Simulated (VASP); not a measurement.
# Mn (P6_3/mmc) in VASP: notebook, part 2 of 2

VASP 6.6.1. The steps go on from the part before.

## 3. Single point, PBEsol (10.33 Å³/atom)

This run uses another cell than the first one, of 10.33 Å³/atom.

Contents of INCAR:

```
PREC = Accurate
ENCUT = 520
EDIFF = 1E-6
ISMEAR = -1
SIGMA = 0.1
LREAL = False
LASPH = True
NELM = 80
ALGO = Normal
ISIF = 2
LWAVE = False
LCHARG = True
GGA = PS
LELF = True
LVHAR = True
NBANDS = 20
```

Contents of KPOINTS:

```
regular mesh
0
Gamma
  17 17 9
```

Contents of POSCAR:

```
Mn
1.0
    2.4535099019      0.0000000000      0.0000000000
   -1.2267549509      2.1248019035      0.0000000000
    0.0000000000      0.0000000000      3.9634435015
Mn
2
Direct
    0.3333333333      0.6666666667      0.2500000000
    0.6666666667      0.3333333333      0.7500000000
```

Potentials or basis: VASP PAW PBE potentials, release 64 (Mn_pv).

The run is started by

```console
$ cat potpaw_PBE.64/Mn_pv/POTCAR > POTCAR
$ mpirun -np 1 vasp_std > vasp.out
```

OUTCAR:

```text
PREC = Accurate
   ENCUT = 520
   EDIFF = 1E-6
   ISMEAR = -1
   LREAL = False
   LASPH = True
   NELM = 80
   ISIF = 2
   GGA = PS

 ion  position               nearest neighbor table
   1  0.333  0.667  0.250-   2 2.44   2 2.44   2 2.44   2 2.44   2 2.44   2 2.44
   2  0.667  0.333  0.750-   1 2.44   1 2.44   1 2.44   1 2.44   1 2.44   1 2.44

  LATTYP: Found a hexagonal cell.
 ALAT       =     2.4535099019
 C/A-ratio  =     1.6154177729

  Lattice vectors:

 A1 = (   2.4535099019,   0.0000000000,   0.0000000000)
 A2 = (  -1.2267549509,   2.1248019035,   0.0000000000)
 A3 = (   0.0000000000,   0.0000000000,   3.9634435015)

Analysis of symmetry for initial positions (statically):
=====================================================================
 Subroutine PRICEL returns:
 Original cell was already a primitive cell.

 Routine SETGRP: Setting up the symmetry group for a
 hexagonal supercell.

 Subroutine GETGRP returns: Found 24 space group operations
 (whereof 12 operations were pure point group operations)
 out of a pool of 24 trial point group operations.

The static configuration has the point symmetry D_3d.
 The point group associated with its full space group is D_6h.

Analysis of symmetry for dynamics (positions and initial velocities):
=====================================================================
 Subroutine PRICEL returns:
 Original cell was already a primitive cell.

 Routine SETGRP: Setting up the symmetry group for a
 hexagonal supercell.

 Subroutine GETGRP returns: Found 24 space group operations
 (whereof 12 operations were pure point group operations)
 out of a pool of 24 trial point group operations.

The dynamic configuration has the point symmetry D_3d.
 The point group associated with its full space group is D_6h.

[... 108 lines left out ...]
   PSTRESS=    0.0 pullay stress
   NELECT =      26.0000    total number of electrons
   NUPDOWN=      -1.0000    fix difference up-down
   EMIN   =  10.00;   EMAX   =-10.00  energy-range for DOS
   EFERMI =   0.00;   METHOD = LEGACY
   ISMEAR =    -1;   SIGMA  =   0.10  broadening in eV -4-tet -1-fermi 0-gaus
   EFERMI_NEDOS =   21; number of points for ismear=-14 and -15
   IALGO  =     38    algorithm
   IMIX   =      4    mixing-type and parameters
     AMIX     =   0.40;   BMIX     =  1.00
     AMIX_MAG =   1.60;   BMIX_MAG =  1.00
  volume/ion in A,a.u.               =      10.33        69.72
  Fermi-wavevector in a.u.,A,eV,Ry     =   1.767419  3.339939 42.501493  3.123772
  Thomas-Fermi vector in A             =   2.834808
   LORBIT       =      0    0 simple, 1 ext, 2 COOP (PROOUT), +10 PAW based schemes
   GGA     = PS    functional components
   LHFCALC =     F    Hartree Fock is set to
   AEXX    =    0.0000 exact exchange contribution
   IVDW    =     0    specifies the selected vdW correction
   LEPSILON=     F    determine dielectric tensor
   LRPA    =     F    only Hartree local field effects (RPA)
 non-spin polarized calculation
  energy-cutoff  :      520.00
  volume of cell :       20.66
 maximum number of plane-waves:       573
   NGX =  9   NGY =  9   NGZ = 15

 number of electron      26.0000020 magnetization

 Free energy of the ion-electron system (eV)
  ---------------------------------------------------
  ext. energy  EPLUGINS =         0.00000000
  ---------------------------------------------------
  free energy    TOTEN  =       -19.45968925 eV

  energy without entropy =      -19.37036172  energy(sigma->0) =      -19.41502549

 E-fermi :  10.7697     XC(G=0): -14.4296

 val. band max:       10.7679410895   @ k =   0.4706   0.0588   0.3333
 cond. band min:      10.7718707085   @ k =   0.1176   0.0000   0.1111
 fundamental gap:      0.0039296189
 Fermi energy:        10.7696977675

 k-point     1 :       0.0000    0.0000    0.0000
  band No.  band energies     occupation
      1     -37.4220      2.00000
      2     -36.6667      2.00000
      3     -36.6667      2.00000
      4     -36.5466      2.00000
      5     -36.5466      2.00000
      6     -36.5274      2.00000
[... 541 lines left out ...]
     19      20.7828      0.00000
     20      25.1870      0.00000

 [... further k-points ...]

------------------------ aborting loop because EDIFF is reached ----------------------------------------

  FORCE on cell =-STRESS in cart. coord.  units (eV):
  Direction    XX          YY          ZZ          XY          YZ          ZX
  --------------------------------------------------------------------------------------
  -------------------------------------------------------------------------------------
  Total        0.0062882      0.0062882     -0.0245772      0.0000000      0.0000000     -0.0000000
  in kB        0.4875917      0.4875917     -1.9057422      0.0000000      0.0000000     -0.0000000
  external PRESSURE =      -0.3101863 kB  Pullay stress =       0.0000000 kB

 VOLUME and BASIS-vectors are now :
 -----------------------------------------------------------------------------
  energy-cutoff  :      520.00
  volume of cell :       20.66
      direct lattice vectors                 reciprocal lattice vectors
     2.453509902  0.000000000  0.000000000     0.407579362  0.235316054  0.000000000
    -1.226754951  2.124801903  0.000000000     0.000000000  0.470632109  0.000000000
     0.000000000  0.000000000  3.963443502     0.000000000  0.000000000  0.252305855

 POSITION                                       TOTAL-FORCE (eV/Angst)
 -----------------------------------------------------------------------------------
     -0.00000      1.41653      0.99086         0.000000      0.000000      0.000000
      1.22675      0.70827      2.97258        -0.000000     -0.000000      0.000000
 -----------------------------------------------------------------------------------
    total drift:                               -0.000000      0.000000     -0.000000

  FREE ENERGIE OF THE ION-ELECTRON SYSTEM (eV)
  ---------------------------------------------------
  free  energy   TOTEN  =       -19.4596892534 eV

  energy  without entropy=      -19.3703617249  energy(sigma->0) =      -19.41502549
```

OSZICAR:

```text
N       E                     dE             d eps       ncg     rms          rms(c)
DAV:   1     0.243059733946E+03    0.24306E+03   -0.15799E+04  6696   0.185E+03
DAV:   2    -0.140070473393E+02   -0.25707E+03   -0.24895E+03  6652   0.456E+02
DAV:   3    -0.231008321622E+02   -0.90938E+01   -0.90197E+01  7064   0.102E+02
DAV:   4    -0.231888936429E+02   -0.88061E-01   -0.88054E-01  7160   0.995E+00
DAV:   5    -0.231906277816E+02   -0.17341E-02   -0.17341E-02  7104   0.141E+00    0.208E+01
DAV:   6    -0.195908958168E+02    0.35997E+01   -0.17019E+01  6896   0.549E+01    0.293E+00
DAV:   7    -0.194856760788E+02    0.10522E+00   -0.59377E-01  6940   0.103E+01    0.102E+00
DAV:   8    -0.194618163682E+02    0.23860E-01   -0.60803E-03  7184   0.965E-01    0.340E-01
DAV:   9    -0.194596842054E+02    0.21322E-02   -0.18207E-03  6992   0.539E-01    0.382E-02
DAV:  10    -0.194596931505E+02   -0.89451E-05   -0.41497E-05  7156   0.725E-02    0.104E-02
DAV:  11    -0.194596900582E+02    0.30923E-05   -0.61951E-07  4204   0.102E-02    0.254E-03
DAV:  12    -0.194596892534E+02    0.80488E-06   -0.13642E-07  3436   0.463E-03
   1 F= -.19459689E+02 E0= -.19415025E+02  d E =-.893275E-01
```

It took 78 s on 1 thread of Intel Xeon 8259CL, shared host; peak memory 0.17 GiB.

Results:

| Quantity | Value |
| --- | --- |
| Free energy | -19.4597 eV |
| Pressure | 0.0 GPa |
| Band gap on the k mesh | zero (bands 13 and 14 overlap by 2.07 eV) |

Caveat: the PAW data sets were made with another functional, which shifts forces and pressure a little; the run has no spin polarisation.

## 4. Single point, PBEsol (10.74 Å³/atom)

This run uses another cell than the first one, of 10.74 Å³/atom.

Contents of INCAR:

```
SYSTEM = Mn
  ALGO = Normal
  EDIFF = 1E-6
  ENCUT = 520
  GGA = PS
  ISIF = 2
  ISMEAR = -1
  LASPH = .TRUE.
  LCHARG = .FALSE.
  LREAL = .FALSE.
  LWAVE = .FALSE.
  NBANDS = 20
  NELM = 60
  PREC = Accurate
  SIGMA = 0.1
```

Contents of KPOINTS:

```
k-points
0
G
  17 17 9
  0 0 0
```

Contents of POSCAR:

```
Mn
1.0
    2.4857966295      0.0000000000      0.0000000000
   -1.2428983147      2.1527630298      0.0000000000
    0.0000000000      0.0000000000      4.0156000551
Mn
2
Direct
    0.3333333333      0.6666666667      0.2500000000
    0.6666666667      0.3333333333      0.7500000000
```

The run is started by

```console
$ cat potpaw_PBE.64/Mn_pv/POTCAR > POTCAR
$ mpirun -np 1 vasp_std > vasp.out
```

Wall time 82 s (1 thread of Intel Xeon 8259CL, shared host); peak memory 0.17 GiB.

It converged, with:

| Property | Result |
| --- | --- |
| Free energy | -19.4302 eV |
| Pressure | -11.1 GPa |
| Band gap on the k mesh | zero (bands 13 and 14 overlap by 1.96 eV) |

Stress tensor (GPa, compression positive):
```
-11.05   0.00   0.00
  0.00 -11.05   0.00
  0.00   0.00 -11.33
```

Levels at points of the mesh, in eV from the Fermi level:
```tsv
k point	band 11	band 12	band 13	band 14	band 15	band 16
(0.00, 0.00, 0.00)	-0.95	-0.48	-0.48	0.04	0.04	0.74
```

Caveat: the cell stands under tension; the PAW data sets were made with another functional, which shifts forces and pressure a little; the run has no spin polarisation. Spin polarisation is off, so any magnetic state and its effect on volume and gap are missing.

## 5. Single point, PBEsol (11.16 Å³/atom)

This run uses another cell than the first one, of 11.16 Å³/atom.

Contents of INCAR:

```
SYSTEM = Mn
PREC = Accurate
ENCUT = 520
EDIFF = 1E-6
ISMEAR = -1
SIGMA = 0.1
LREAL = .False.
LASPH = .True.
NELM = 80
ALGO = Normal
ISIF = 2
LWAVE = .False.
LCHARG = .True.
GGA = PS
LELF = .True.
LVHAR = .True.
NBANDS = 20
```

Contents of KPOINTS:

```
Automatic mesh
0
Gamma
  17 17 9
  0 0 0
```

Contents of POSCAR:

```
Mn
1.0
    2.5172657503      0.0000000000      0.0000000000
   -1.2586328751      2.1800160879      0.0000000000
    0.0000000000      0.0000000000      4.0664358322
Mn
2
Direct
    0.3333333333      0.6666666667      0.2500000000
    0.6666666667      0.3333333333      0.7500000000
```

The run is started by

```console
$ cat potpaw_PBE.64/Mn_pv/POTCAR > POTCAR
$ mpirun -np 1 vasp_std > vasp.out
```

Run time: 86 s. Hardware: 1 thread of Intel Xeon 8259CL, shared host; peak memory 0.18 GiB.

The run converged. Its results:

- Free energy: -19.3494 eV
- Pressure: -19.7 GPa
- Band gap on the k mesh: zero (bands 13 and 14 overlap by 1.85 eV)

Stress tensor (GPa, compression positive):
```
-19.57   0.00   0.00
  0.00 -19.57   0.00
  0.00   0.00 -19.96
```

Levels at points of the mesh, in eV from the Fermi level:
```csv
k point,band 11,band 12,band 13,band 14,band 15,band 16
"(0.00, 0.00, 0.00)",-0.90,-0.45,-0.45,0.04,0.04,0.69
```

Caveat: the cell stands under tension; the PAW data sets were made with another functional, which shifts forces and pressure a little; the run has no spin polarisation. Spin polarisation is off, so any magnetic state and its effect on volume and gap are missing.

## 6. Single point, PBEsol (11.57 Å³/atom)

This run uses another cell than the first one, of 11.57 Å³/atom.

Contents of INCAR:

```
PREC = Accurate
ENCUT = 520
EDIFF = 1E-6
ISMEAR = -1
SIGMA = 0.1
LREAL = False
LASPH = True
NELM = 60
ALGO = Normal
ISIF = 2
LWAVE = False
LCHARG = False
GGA = PS
NBANDS = 20
```

Contents of KPOINTS:

```
regular mesh
0
Gamma
  17 17 9
```

Contents of POSCAR:

```
Mn
1.0
    2.5479671389      0.0000000000      0.0000000000
   -1.2739835694      2.2066042703      0.0000000000
    0.0000000000      0.0000000000      4.1160314010
Mn
2
Direct
    0.3333333333      0.6666666667      0.2500000000
    0.6666666667      0.3333333333      0.7500000000
```

Potentials or basis: VASP PAW PBE potentials, release 64 (Mn_pv).

The run is started by

```console
$ cat potpaw_PBE.64/Mn_pv/POTCAR > POTCAR
$ mpirun -np 1 vasp_std > vasp.out
```

Wall time 90 s (1 thread of Intel Xeon 8259CL, shared host); peak memory 0.18 GiB.

The run converged. Its results:

```
Free energy            : -19.2275 eV
Pressure               : -27.2 GPa
Band gap on the k mesh : zero (bands 13 and 14 overlap by 1.76 eV)
```

Stress tensor (GPa, compression positive):
```
-27.02   0.00   0.00
  0.00 -27.02   0.00
  0.00   0.00 -27.44
```

Levels at points of the mesh, in eV from the Fermi level:
| k point | band 10 | band 11 | band 12 | band 13 | band 14 | band 15 | band 16 | band 17 |
| --- | --- | --- | --- | --- | --- | --- | --- | --- |
| (0.00, 0.00, 0.00) | -0.85 | -0.85 | -0.43 | -0.43 | 0.03 | 0.03 | 0.65 | 1.45 |

Caveat: the cell stands under tension; the PAW data sets were made with another functional, which shifts forces and pressure a little; the run has no spin polarisation. Spin polarisation is off, so any magnetic state and its effect on volume and gap are missing.

## 7. Overview

| cell | gap on the mesh (eV) | pressure (GPa) |
| --- | --- | --- |
| a = 2.420, b = 2.420, c = 3.910 Å, angles 90.0, 90.0, 120.0°, 2 atoms | none | 13.7 |
| a = 2.454, b = 2.454, c = 3.963 Å, angles 90.0, 90.0, 120.0°, 2 atoms | none | 0.0 |
| a = 2.486, b = 2.486, c = 4.016 Å, angles 90.0, 90.0, 120.0°, 2 atoms | none | -11.1 |
| a = 2.517, b = 2.517, c = 4.066 Å, angles 90.0, 90.0, 120.0°, 2 atoms | none | -19.7 |
| a = 2.548, b = 2.548, c = 4.116 Å, angles 90.0, 90.0, 120.0°, 2 atoms | none | -27.2 |

Alike in all rows: task single point; level PBEsol; potentials or basis VASP PAW PBE potentials, release 64 (Mn_pv); no spin polarisation; k mesh 17 × 17 × 9; cutoff (eV) 520; smearing fermi-dirac 0.1 eV.

Caveats: the PAW data sets were made with another functional, which shifts forces and pressure a little; the run has no spin polarisation; the cell stands under tension (at least some runs); the cell stands under pressure (at least some runs).

Absolute energies hang on the potentials; compare differences alone.
